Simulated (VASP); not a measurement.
# C (P6_3/mmc) in VASP: elastic constants with LDA

Aim: the elastic constants of C with LDA.

All numbers are computed with VASP 6.6.1; they aren't measurements. Logs are shortened: lines on timing, memory, paths and dates and some standing lists are left out, and cuts for length are marked.

## Step 1: The cell of the first run

Symmetry: P6_3/mmc, No. 194, hexagonal system. Conventional cell: a = 2.445 Å, b = 2.445 Å, c = 6.646 Å, α = 90.00°, β = 90.00°, γ = 120.00°. Within 1.9 Å of C (site symmetry -6m2) lie 3 C at 1.41 Å. Within 1.9 Å of C (site symmetry -6m2) lie 3 C at 1.41 Å.

## Step 2: Elastic constants, LDA

The input, INCAR:

```
SYSTEM = C
  ALGO = Normal
  EDIFF = 1E-8
  ENCUT = 600
  GGA = CA
  IBRION = 6
  ISIF = 3
  ISMEAR = -1
  LASPH = .TRUE.
  LCHARG = .FALSE.
  LREAL = .FALSE.
  LWAVE = .FALSE.
  NBANDS = 16
  NELM = 100
  NFREE = 2
  NSW = 1
  POTIM = 0.015
  PREC = Accurate
  SIGMA = 0.15
```

The input, KPOINTS:

```
k-points
0
G
  18 18 6
  0 0 0
```

The input, POSCAR:

```
C
1.0
    2.4449448891      0.0000000000      0.0000000000
   -1.2224724445      2.1173843848      0.0000000000
    0.0000000000      0.0000000000      6.6456227402
C
4
Direct
    0.0000000000      0.0000000000      0.0025000000
    0.0000000000      0.0000000000      0.5025000000
    0.3333333333      0.6666666667      0.0025000000
    0.6666666667      0.3333333333      0.5025000000
```

Potentials or basis: VASP PAW LDA potentials, release 64 (C).

Run with:

```
$ cat potpaw_LDA.64/C/POTCAR > POTCAR
$ mpirun -np 1 vasp_std > vasp.out
```

OUTCAR:

```text
SYSTEM = C
   EDIFF = 1E-8
   ENCUT = 600
   GGA = CA
   IBRION = 6
   ISIF = 3
   ISMEAR = -1
   LASPH = .TRUE.
   LREAL = .FALSE.
   NELM = 100
   NFREE = 2
   NSW = 1
   POTIM = 0.015
   PREC = Accurate

 ion  position               nearest neighbor table
   1  0.000  0.000  0.002-   3 1.41   3 1.41   3 1.41
   2  0.000  0.000  0.502-   4 1.41   4 1.41   4 1.41
   3  0.333  0.667  0.002-   1 1.41   1 1.41   1 1.41
   4  0.667  0.333  0.502-   2 1.41   2 1.41   2 1.41

  LATTYP: Found a hexagonal cell.
 ALAT       =     2.4449448891
 C/A-ratio  =     2.7181073773

  Lattice vectors:

 A1 = (   2.4449448891,   0.0000000000,   0.0000000000)
 A2 = (  -1.2224724445,   2.1173843848,   0.0000000000)
 A3 = (   0.0000000000,   0.0000000000,   6.6456227402)

Analysis of symmetry for initial positions (statically):
=====================================================================
 Subroutine PRICEL returns:
 Original cell was already a primitive cell.

 Routine SETGRP: Setting up the symmetry group for a
 hexagonal supercell.

 Subroutine GETGRP returns: Found 24 space group operations
 (whereof  6 operations were pure point group operations)
 out of a pool of 24 trial point group operations.

The static configuration has the point symmetry C_3v.
 The point group associated with its full space group is D_6h.

Analysis of symmetry for dynamics (positions and initial velocities):
=====================================================================
 Subroutine PRICEL returns:
 Original cell was already a primitive cell.

 Routine SETGRP: Setting up the symmetry group for a
 hexagonal supercell.

 Subroutine GETGRP returns: Found 24 space group operations
 (whereof  6 operations were pure point group operations)
 out of a pool of 24 trial point group operations.

The dynamic configuration has the point symmetry C_3v.
 The point group associated with its full space group is D_6h.

 Subroutine INISYM returns: Found 24 space group operations
 (whereof  6 operations are pure point group operations),
 and found     1 'primitive' translations

----------------------------------------------------------------------------------------

                                     Primitive cell

  volume of cell :      34.4036

  direct lattice vectors                    reciprocal lattice vectors
     2.444944889  0.000000000  0.000000000     0.409007174  0.236140402  0.000000000
    -1.222472444  2.117384385  0.000000000     0.000000000  0.472280804  0.000000000
     0.000000000  0.000000000  6.645622740     0.000000000  0.000000000  0.150474988

  length of vectors
     2.444944889  2.444944889  6.645622740     0.472280804  0.472280804  0.150474988

  position of ions in fractional coordinates (direct lattice)
     0.000000000  0.000000000  0.002500000
     0.000000000  0.000000000  0.502500000
     0.333333333  0.666666667  0.002500000
     0.666666667  0.333333333  0.502500000

  ion indices of the primitive-cell ions
   primitive index   ion index
                 1           1
                 2           2
                 3           3
                 4           4

[... 112 lines left out ...]
 number of electron      16.0000001 magnetization

 Free energy of the ion-electron system (eV)
  ---------------------------------------------------
  ext. energy  EPLUGINS =         0.00000000
  ---------------------------------------------------
  free energy    TOTEN  =       -40.46233619 eV

  energy without entropy =      -40.45721637  energy(sigma->0) =      -40.45977628

------------------------ aborting loop because EDIFF is reached ----------------------------------------

  FORCE on cell =-STRESS in cart. coord.  units (eV):
  Direction    XX          YY          ZZ          XY          YZ          ZX
  --------------------------------------------------------------------------------------
  -------------------------------------------------------------------------------------
  Total        0.1476670      0.1476670     -0.0856759      0.0000000     -0.0000000      0.0000000
  in kB        6.8768521      6.8768521     -3.9899276      0.0000000     -0.0000000      0.0000000
  external PRESSURE =       3.2545922 kB  Pullay stress =       0.0000000 kB
[... 95 lines left out ...]
  FREE ENERGIE OF THE ION-ELECTRON SYSTEM (eV)
  ---------------------------------------------------
  free  energy   TOTEN  =       -40.4321232730 eV

  energy  without entropy=      -40.4272117494  energy(sigma->0) =      -40.42966751

[... ionic steps 4 to 18 ...]

--------------------------------------- Ionic step       19  -------------------------------------------

 number of electron      16.0000001 magnetization

------------------------ aborting loop because EDIFF is reached ----------------------------------------
[... 71 lines left out ...]
--------------------------------------- Ionic step       21  -------------------------------------------

 number of electron      16.0000001 magnetization

 Free energy of the ion-electron system (eV)
  ---------------------------------------------------
  ext. energy  EPLUGINS =         0.00000000
  ---------------------------------------------------
  free energy    TOTEN  =       -40.46036674 eV

  energy without entropy =      -40.45524522  energy(sigma->0) =      -40.45780598

 E-fermi :   4.7866     XC(G=0): -10.8663

 val. band max:        4.7838821787   @ k =   0.3333   0.3333   0.3333
 cond. band min:       4.7937960363   @ k =   0.3333   0.3333   0.5000
 fundamental gap:      0.0099138576
 Fermi energy:         4.7866330918

 k-point     1 :       0.0000    0.0000    0.0000
  band No.  band energies     occupation
      1     -14.8506      2.00000
      2     -14.5091      2.00000
      3      -4.0036      2.00000
      4      -1.8602      2.00000
      5       1.7917      2.00000
      6       1.7917      2.00000
[... 433 lines left out ...]
      3      -7.4613      2.00000
      4      -7.2758      2.00000
      5      -2.5096      2.00000
      6      -2.4251      2.00000
[... 8 lines left out ...]
     15      17.7777      0.00000
     16      18.7163      0.00000

 [... further k-points ...]
[... 5 lines left out ...]
  --------------------------------------------------------------------------------------
  -------------------------------------------------------------------------------------
  Total        0.1473719      0.1473719     -0.0894851      0.0000000      0.0000000      0.0000000
  in kB        6.8631079      6.8631079     -4.1673183      0.0000000      0.0000000      0.0000000
  external PRESSURE =       3.1862992 kB  Pullay stress =       0.0000000 kB
[... 19 lines left out ...]
  FREE ENERGIE OF THE ION-ELECTRON SYSTEM (eV)
  ---------------------------------------------------
  free  energy   TOTEN  =       -40.4603667426 eV

  energy  without entropy=      -40.4552452151  energy(sigma->0) =      -40.45780598

 INTERNAL STRAIN TENSORS FROM STRAINED CELLS
 ============================================

 INTERNAL STRAIN TENSOR FOR ION    1 for displacements in x,y,z  (eV/Angst):
          X           Y           Z          XY          YZ          ZX
  --------------------------------------------------------------------------------
  x    -0.00000     0.00000    -0.00000   -13.12666     0.00000    -0.00000
  y   -13.16920    13.22553    -0.00000    -0.00020     0.00054    -0.00053
  z     0.00000     0.00000     0.00000     0.00000     0.00160     0.00000

 INTERNAL STRAIN TENSORS FROM DISPLACED ATOMS
 ============================================

 INTERNAL STRAIN TENSOR FOR ION    1 for displacements in x,y,z  (eV/Angst):
          X           Y           Z          XY          YZ          ZX
  --------------------------------------------------------------------------------
  x    -0.00000     0.00000     0.00000   -13.15603     0.00000     0.00000
  y   -13.15603    13.15603     0.00000     0.00000     0.00000     0.00000
  z    -0.00000    -0.00000    -0.00000     0.00000     0.00000     0.00000

 INTERNAL STRAIN TENSOR FOR ION    4 for displacements in x,y,z  (eV/Angst):
          X           Y           Z          XY          YZ          ZX
  --------------------------------------------------------------------------------
  x    -0.00000     0.00000     0.00000   -13.27252     0.00000     0.00000
  y   -13.27252    13.27252    -0.00000     0.00000     0.00000     0.00000
  z     0.00000     0.00000    -0.00000     0.00000     0.00000     0.00000

 Eigenvectors and eigenvalues of the dynamical matrix
 ----------------------------------------------------

   1 f  =   48.046061 THz   301.882305 2PiTHz 1602.644090 cm-1   198.702453 meV
             X         Y         Z           dx          dy          dz
      0.000000  0.000000  0.016614    -0.397054   -0.303912   -0.000000
      0.000000  0.000000  3.339425    -0.397054   -0.303912   -0.000000
     -0.000000  1.411590  0.016614     0.397031    0.303895   -0.000000
      1.222472  0.705795  3.339425     0.397031    0.303895    0.000000
[... 71 lines left out ...]
  12 f/i=    0.001389 THz     0.008729 2PiTHz    0.046339 cm-1     0.005745 meV
             X         Y         Z           dx          dy          dz
      0.000000  0.000000  0.016614    -0.498478    0.038797   -0.000000
      0.000000  0.000000  3.339425    -0.498478    0.038797   -0.000000
     -0.000000  1.411590  0.016614    -0.498507    0.038800   -0.000000
      1.222472  0.705795  3.339425    -0.498507    0.038800   -0.000000

--------------------------------------------------------------------------------------------------------

 ELASTIC MODULI CONTR FROM IONIC RELAXATION (kBar)
 Direction    XX          YY          ZZ          XY          YZ          ZX
 --------------------------------------------------------------------------------
 XX        -296.1584    296.1584     -0.0000     -0.0000      0.0000      0.0000
 YY         296.1584   -296.1584      0.0000     -0.0000     -0.0000     -0.0000
 ZZ          -0.0000      0.0000     -0.0000      0.0000     -0.0000     -0.0000
 XY          -0.0000     -0.0000      0.0000   -296.1584      0.0000      0.0000
 YZ           0.0000     -0.0000     -0.0000      0.0000     -0.0000     -0.0000
 ZX           0.0000     -0.0000     -0.0000      0.0000     -0.0000     -0.0000
 --------------------------------------------------------------------------------

 TOTAL ELASTIC MODULI (kBar)
 Direction    XX          YY          ZZ          XY          YZ          ZX
 --------------------------------------------------------------------------------
 XX       10931.8374   2106.7352    -41.0983      0.0000      0.0000     -0.0000
 YY        2106.7352  10931.8374    -41.0983      0.0000      0.0000     -0.0000
 ZZ         -41.0983    -41.0983    286.0679     -0.0000     -0.0000     -0.0000
 XY           0.0000      0.0000     -0.0000   4412.5511      0.0000     -0.0000
 YZ          -0.0000     -0.0000     -0.0000      0.0000     33.9169      0.0000
 ZX           0.0000     -0.0000     -0.0000     -0.0000      0.0000     33.9167
 --------------------------------------------------------------------------------
```

It took 60 min on 1 thread of Oxide Virtual Turin-like, shared host; peak memory 0.61 GiB.

What came out:

```
Voigt bulk modulus            : 291 GPa
Highest phonon frequency at Γ : 1603 cm⁻¹
```

Phonon frequencies in cm⁻¹ (negative: imaginary):
```csv
q point,frequencies
"(0.000, 0.000, 0.000)",0 0 0 43 43 113 882 888 1598 1598 1603 1603
```

Elastic tensor in Voigt notation (GPa, in the Cartesian axes of the cell as first typed):
```
1094  211   -4    0    0    0
 211 1094   -4    0    0    0
  -4   -4   28    0    0    0
   0    0    0    3    0    0
   0    0    0    0    3    0
   0    0    0    0    0  441
```

Clamped-ion elastic tensor (GPa):
```
1123  182   -4    0    0    0
 182 1123   -4    0    0    0
  -4   -4   28    0    0    0
   0    0    0    3    0    0
   0    0    0    0    3    0
   0    0    0    0    0  471
```

On the elastic constants: the pressures along x, y and z are 0.69, 0.69 and −0.40 GPa, from OUTCAR's first "in kB" line. With IBRION = 6, VASP's tables follow a convention in which the nine constants of the upper-left block (C11, C12, …, C33) lack the cell's pressure, while stability, moduli and sound speeds follow from the slopes of stress against strain, which include it. So each of those nine had the mean of the pressures along its two axes added, and the others, such as C44, are unchanged. For a stress that isn't hydrostatic this is approximate, and the constants may still be off by about 1.1 GPa. That makes C11 1094 GPa in place of 1093. The table in the OUTCAR excerpt is as VASP printed it.
